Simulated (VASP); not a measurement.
# W (Im-3m) in VASP: notebook

W is run at these levels: PBE+D4; tasks: single point.

Program: VASP 6.6.1. These are calculated values, not measurements. Logs are shortened: lines on timing, memory, paths and dates and some standing lists are left out, and cuts for length are marked.

### Step 1. The cell of the first run

Symmetry: Im-3m, No. 229, cubic system. Conventional cell: a = 3.161 Å, b = 3.161 Å, c = 3.161 Å, α = 90.00°, β = 90.00°, γ = 90.00°. W (site symmetry m-3m) has 14 W at 2.74 to 3.16 Å within 3.6 Å.

### Step 2. Single point, PBE+D4

File INCAR:

```
ALGO = Normal
EDIFF = 1E-6
ENCUT = 500
GGA = PE
GGA_COMPAT = False
ISIF = 2
ISMEAR = 0
IVDW = 13
LASPH = True
LCHARG = False
LREAL = False
LWAVE = False
NBANDS = 13
NELM = 120
PREC = Accurate
SIGMA = 0.1
```

File KPOINTS:

```
k-points
0
Gamma
  18 18 18
```

File POSCAR:

```
W
1.0
   -1.5804827914      1.5804827914      1.5804827914
    1.5804827914     -1.5804827914      1.5804827914
    1.5804827914      1.5804827914     -1.5804827914
W
1
Direct
    0.0000000000      0.0000000000      0.0000000000
```

Potentials or basis: VASP PAW PBE potentials, release 64 (W_sv).

Started as:

```bash
cat potpaw_PBE.64/W_sv/POTCAR > POTCAR
mpirun -np 1 vasp_std > vasp.out
```

OUTCAR:

```text
EDIFF = 1E-6
   ENCUT = 500
   GGA = PE
   ISIF = 2
   ISMEAR = 0
   IVDW = 13
   LASPH = True
   LREAL = False
   NELM = 120
   PREC = Accurate

 ion  position               nearest neighbor table
   1  0.000  0.000  0.000-

  LATTYP: Found a body centered cubic cell.
 ALAT       =     3.1609655828

  Lattice vectors:

 A1 = (  -1.5804827914,   1.5804827914,   1.5804827914)
 A2 = (   1.5804827914,  -1.5804827914,   1.5804827914)
 A3 = (   1.5804827914,   1.5804827914,  -1.5804827914)

Analysis of symmetry for initial positions (statically):
=====================================================================
 Subroutine PRICEL returns:
 Original cell was already a primitive cell.

 Routine SETGRP: Setting up the symmetry group for a
 body centered cubic supercell.

 Subroutine GETGRP returns: Found 48 space group operations
 (whereof 48 operations were pure point group operations)
 out of a pool of 48 trial point group operations.

The static configuration has the point symmetry O_h .

Analysis of symmetry for dynamics (positions and initial velocities):
=====================================================================
 Subroutine PRICEL returns:
 Original cell was already a primitive cell.

 Routine SETGRP: Setting up the symmetry group for a
 body centered cubic supercell.

 Subroutine GETGRP returns: Found 48 space group operations
 (whereof 48 operations were pure point group operations)
 out of a pool of 48 trial point group operations.

The dynamic configuration has the point symmetry O_h .

 Subroutine INISYM returns: Found 48 space group operations
 (whereof 48 operations are pure point group operations),
 and found     1 'primitive' translations

----------------------------------------------------------------------------------------

                                     Primitive cell

  volume of cell :      15.7917

  direct lattice vectors                    reciprocal lattice vectors
    -1.580482791  1.580482791  1.580482791     0.000000000  0.316359028  0.316359028
     1.580482791 -1.580482791  1.580482791     0.316359028  0.000000000  0.316359028
     1.580482791  1.580482791 -1.580482791     0.316359028  0.316359028  0.000000000

  length of vectors
     2.737476495  2.737476495  2.737476495     0.447399228  0.447399228  0.447399228

[... 84 lines left out ...]
   ISIF   =      2    stress and relaxation
   ISYM   =      2    0-nonsym 1-usesym 2-fastsym
   POTIM  = 0.5000    time-step for ionic-motion
   TEBEG  =    0.0;   TEEND  =   0.0 temperature during run
   PSTRESS=    0.0 pullay stress
   NELECT =      14.0000    total number of electrons
   NUPDOWN=      -1.0000    fix difference up-down
   EMIN   =  10.00;   EMAX   =-10.00  energy-range for DOS
   EFERMI =   0.00;   METHOD = LEGACY
   ISMEAR =     0;   SIGMA  =   0.10  broadening in eV -4-tet -1-fermi 0-gaus
   EFERMI_NEDOS =   21; number of points for ismear=-14 and -15
   IALGO  =     38    algorithm
   IMIX   =      4    mixing-type and parameters
     AMIX     =   0.40;   BMIX     =  1.00
     AMIX_MAG =   1.60;   BMIX_MAG =  1.00
  volume/ion in A,a.u.               =      15.79       106.57
  Fermi-wavevector in a.u.,A,eV,Ry     =   1.572683  2.971939 33.651704  2.473330
  Thomas-Fermi vector in A             =   2.674080
   LORBIT       =      0    0 simple, 1 ext, 2 COOP (PROOUT), +10 PAW based schemes
   GGA     = PE    functional components
   LHFCALC =     F    Hartree Fock is set to
   AEXX    =    0.0000 exact exchange contribution
   IVDW    =    13    specifies the selected vdW correction
   LEPSILON=     F    determine dielectric tensor
   LRPA    =     F    only Hartree local field effects (RPA)
 non-spin polarized calculation
 Gauss-broadening in eV      SIGMA  =   0.10
  energy-cutoff  :      500.00
  volume of cell :       15.79
 maximum number of plane-waves:       418
   NGX =  9   NGY =  9   NGZ =  9

 number of electron      14.0000004 magnetization

 Free energy of the ion-electron system (eV)
  ---------------------------------------------------
  ext. energy  EPLUGINS =         0.00000000
  ---------------------------------------------------
  free energy    TOTEN  =       -12.94258557 eV

  energy without entropy =      -12.93913423  energy(sigma->0) =      -12.94085990

 E-fermi :  11.4955     XC(G=0): -13.6619

 val. band max:       11.4924401189   @ k =  -0.2778   0.3333   0.2222
 cond. band min:      11.5066036635   @ k =   0.5000   0.5000   0.2222
 fundamental gap:      0.0141635446
 Fermi energy:        11.4954819509

 k-point     1 :       0.0000    0.0000    0.0000
  band No.  band energies     occupation
      1     -62.6759      2.00000
      2     -26.2325      2.00000
      3     -26.2325      2.00000
      4     -26.2325      2.00000
      5       1.8402      2.00000
      6      10.2653      2.00000
      7      10.2653      2.00000
      8      10.2653      2.00000
      9      13.7711      0.00000
     10      13.7711      0.00000
     11      26.0240      0.00000
     12      26.0240      0.00000
     13      26.0240      0.00000
[... 354 lines left out ...]
  band No.  band energies     occupation
      1     -62.5394      2.00000
      2     -27.4562      2.00000
      3     -26.6917      2.00000
      4     -26.2977      2.00000
      5       5.6403      2.00000
      6       8.0675      2.00000
      7      10.9143      2.00000
      8      13.5420      0.00000
      9      14.8814      0.00000
     10      17.9640      0.00000
     11      22.4797      0.00000
     12      24.0877      0.00000
     13      28.3787      0.00000

 [... further k-points ...]

------------------------ aborting loop because EDIFF is reached ----------------------------------------

  DFT-D4 for vdW energy calculation

  Edisp (eV):   -0.72451

  FORCE on cell =-STRESS in cart. coord.  units (eV):
  Direction    XX          YY          ZZ          XY          YZ          ZX
  --------------------------------------------------------------------------------------
  -------------------------------------------------------------------------------------
  Total       0.05028     0.05028     0.05028     0.00000    -0.00000     0.00000
  in kB       5.10161     5.10161     5.10161     0.00000    -0.00000     0.00000
  external pressure =        5.10 kB  Pullay stress =        0.00 kB

 VOLUME and BASIS-vectors are now :
 -----------------------------------------------------------------------------
  energy-cutoff  :      500.00
  volume of cell :       15.79
      direct lattice vectors                 reciprocal lattice vectors
    -1.580482791  1.580482791  1.580482791     0.000000000  0.316359028  0.316359028
     1.580482791 -1.580482791  1.580482791     0.316359028  0.000000000  0.316359028
     1.580482791  1.580482791 -1.580482791     0.316359028  0.316359028  0.000000000

 POSITION                                       TOTAL-FORCE (eV/Angst)
 -----------------------------------------------------------------------------------
      0.00000      0.00000      0.00000         0.000000     -0.000000      0.000000
 -----------------------------------------------------------------------------------
    total drift:                                0.000000      0.000000      0.000000

  FREE ENERGIE OF THE ION-ELECTRON SYSTEM (eV)
  ---------------------------------------------------
  free  energy   TOTEN  =       -13.6670976853 eV

  energy  without entropy=      -13.6636463507  energy(sigma->0) =      -13.66537202
```

stdout:

```text
POSCAR found type information on POSCAR W
 POSCAR found :  1 types and       1 ions
 scaLAPACK will be used
 LDA part: xc-table for (Slater+PW92), standard interpolation
 POSCAR, INCAR and KPOINTS ok, starting setup
 FFT: planning ... GRIDC
 FFT: planning ... GRID_SOFT
 FFT: planning ... GRID
 WAVECAR not read
 entering main loop
```

Run time: 28 s. Hardware: 1 thread of Intel Xeon 8481C, shared host; peak memory 0.15 GiB.

What came out:

| Item | Value |
| --- | --- |
| Free energy | -13.6671 eV |
| Pressure | 0.5 GPa |
| Band gap on the k mesh | zero (bands 7 and 8 overlap by 6.43 eV) |
| Dispersion energy per atom | -0.725 eV |

Levels at points of the mesh, in eV from the Fermi level:
```tsv
k point	band 3	band 4	band 5	band 6	band 7	band 8	band 9	band 10	band 11	band 12
(0.00, 0.00, 0.00)	-37.73	-37.73	-9.66	-1.23	-1.23	-1.23	2.28	2.28	14.53	14.53
(0.50, 0.00, 0.00)	-38.15	-37.74	-6.30	-3.58	0.69	2.17	3.16	6.19	11.15	11.50
(0.50, 0.50, 0.50)	-38.64	-38.64	-5.86	-5.86	5.20	5.20	5.20	8.28	8.28	8.28
```

Caveat: spin-orbit coupling is left out, which moves the levels of the heavy elements.

### Step 3. Single point, PBE+D4

This run uses another cell than the first one, of 15.63 Å³/atom.

File INCAR:

```
PREC     = Accurate       # precision mode
ENCUT    = 500            # plane-wave cutoff, eV
EDIFF    = 1E-6           # SCF threshold, eV
ISMEAR   = 0              # smearing method
SIGMA    = 0.1            # smearing width, eV
LREAL    = F              # projectors in reciprocal space
LASPH    = T              # aspherical terms in the spheres
NELM     = 120            # most SCF steps
ALGO     = Normal         # electronic algorithm
ISIF     = 2              # what is computed and relaxed
LWAVE    = F              # write WAVECAR
LCHARG   = F              # write CHGCAR
GGA      = PE             # functional
IVDW     = 13             # dispersion correction
NBANDS   = 13             # bands
GGA_COMPAT= F
```

File KPOINTS:

```
regular mesh
0
Gamma
  8 8 8
```

File POSCAR:

```
W
1.0
   -1.5750000000      1.5750000000      1.5750000000
    1.5750000000     -1.5750000000      1.5750000000
    1.5750000000      1.5750000000     -1.5750000000
W
1
Direct
    0.0000000000      0.0000000000      0.0000000000
```

Potentials or basis: VASP PAW PBE potentials, release 64 (W_sv).

Started as:

```bash
cat potpaw_PBE.64/W_sv/POTCAR > POTCAR
mpirun -np 1 vasp_std > vasp.out
```

Run time: 3.8 s. Hardware: 1 thread of Intel Xeon 8481C, shared host; peak memory 0.13 GiB.

It converged, with:

- Free energy: -13.6682 eV
- Pressure: 4.5 GPa
- Band gap on the k mesh: zero (bands 7 and 8 overlap by 6.52 eV)
- Dispersion energy per atom: -0.732 eV

Levels at points of the mesh, in eV from the Fermi level:
| k point | band 3 | band 4 | band 5 | band 6 | band 7 | band 8 | band 9 | band 10 | band 11 | band 12 |
| --- | --- | --- | --- | --- | --- | --- | --- | --- | --- | --- |
| (0.00, 0.00, 0.00) | -37.48 | -37.48 | -9.49 | -1.02 | -1.02 | -1.02 | 2.52 | 2.52 | 14.78 | 14.78 |
| (0.50, 0.00, 0.00) | -37.91 | -37.48 | -6.14 | -3.41 | 0.96 | 2.43 | 3.42 | 6.51 | 11.55 | 11.75 |
| (0.50, 0.50, 0.50) | -38.42 | -38.42 | -5.72 | -5.72 | 5.50 | 5.50 | 5.50 | 8.59 | 8.59 | 8.59 |

Caveat: the cell stands under pressure; spin-orbit coupling is left out, which moves the levels of the heavy elements.

The gap in the log of VASP goes by the Fermi energy; the results here count the filled bands.